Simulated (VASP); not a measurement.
Pt: single point with PBE

Pt, a slab with vacuum:

```
Pt
1.0
     2.80716    0.00000    0.00000
     0.00000    2.80716    0.00000
     0.00000    0.00000   19.35139
Pt
3
Direct
  0.50000 0.50000 0.20670
  0.00000 0.00000 0.30625
  0.50000 0.50000 0.40573
```

```
Program             : VASP 6.6.1
Task                : single point
Functional          : PBE
Potentials or basis : VASP PAW PBE potentials, release 64 (Pt)
Cutoff              : 400 eV
k mesh              : 9 × 9 × 1
Occupations         : gaussian, width 0.1 eV
Spin                : no spin polarisation
```

* Largest force: 0.060 eV/Å
* Band gap on the k mesh: zero (bands 15 and 16 overlap by 0.92 eV)

Forces in eV/Å, atoms in the order of the input:
```
Pt   0.000  0.000  0.060
Pt   0.000  0.000 -0.009
Pt   0.000  0.000 -0.051
```

Levels at points of the mesh, in eV from the Fermi level:
```
           k point  band 13  band 14  band 15  band 16  band 17  band 18
(0.00, 0.00, 0.00)    -1.24    -0.33    -0.13     0.13     0.18     0.18
```

It took 46 s on 1 thread of Intel Xeon 8481C (shared host), peak memory 0.2 GiB.

Caveat: spin-orbit coupling is left out, which moves the levels of the heavy elements.
